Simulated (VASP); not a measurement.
Wanted: the native input for a VASP 6.6.1 run.

```
Task                   : single point
Functional             : r2SCAN
Potentials or basis    : VASP PAW PBE potentials, release 64 (Re)
Cutoff                 : 520 eV
k mesh                 : 18 × 18 × 18
Occupations            : gaussian, width 0.1 eV
Spin                   : no spin polarisation
Dipole correction      : no
Further INCAR settings : ALGO = Normal; EDIFF = 1e-06; NBANDS = 10
```

Re:

```
Re
1.0
     0.00000    1.98490    1.98490
     1.98490    0.00000    1.98490
     1.98490    1.98490    0.00000
Re
1
Direct
  0.00000 0.00000 0.00000
```

This isn't the form of Re at room conditions, which is hcp.

One way to write it, as run:

POSCAR

```
Re
1.0
    0.0000000000      1.9849032759      1.9849032759
    1.9849032759      0.0000000000      1.9849032759
    1.9849032759      1.9849032759      0.0000000000
Re
1
Direct
    0.0000000000      0.0000000000      0.0000000000
```

INCAR.step1

```
SYSTEM = Re
ALGO = Normal
EDIFF = 1E-4
ENCUT = 520
GGA = PE
ISMEAR = 0
LASPH = .TRUE.
LCHARG = .FALSE.
LREAL = .FALSE.
LWAVE = .TRUE.
NBANDS = 10
NELM = 80
PREC = Accurate
SIGMA = 0.1
```

INCAR.step2

```
SYSTEM = Re
ALGO = Normal
EDIFF = 1E-6
ENCUT = 520
ISIF = 2
ISMEAR = 0
ISTART = 1
LASPH = .TRUE.
LCHARG = .FALSE.
LMIXTAU = .TRUE.
LREAL = .FALSE.
LWAVE = .FALSE.
METAGGA = R2SCAN
NBANDS = 10
NELM = 80
PREC = Accurate
SIGMA = 0.1
```

KPOINTS

```
k-points
0
G
  18 18 18
  0 0 0
```

Potentials or basis: VASP PAW PBE potentials, release 64 (Re).

The run is started by

```bash
$ cat potpaw_PBE.64/Re/POTCAR > POTCAR
$ cp INCAR.step1 INCAR
$ mpirun -np 1 vasp_std > vasp.out
$ cp INCAR.step2 INCAR
$ mpirun -np 1 vasp_std > vasp.out
```

Results of the run:

```json
{"Pressure": "-20.2 GPa", "Band gap on the k mesh": "zero (an odd number of electrons rules out a gap without spin polarisation)"}
```

Caveat: the cell stands under tension; the PAW data sets were made with another functional, which shifts forces and pressure a little; spin-orbit coupling is left out, which moves the levels of the heavy elements.

Wall time 2.4 min on 1 thread of Oxide Virtual Turin-like Processor, on a shared host, peak memory 0.14 GiB.
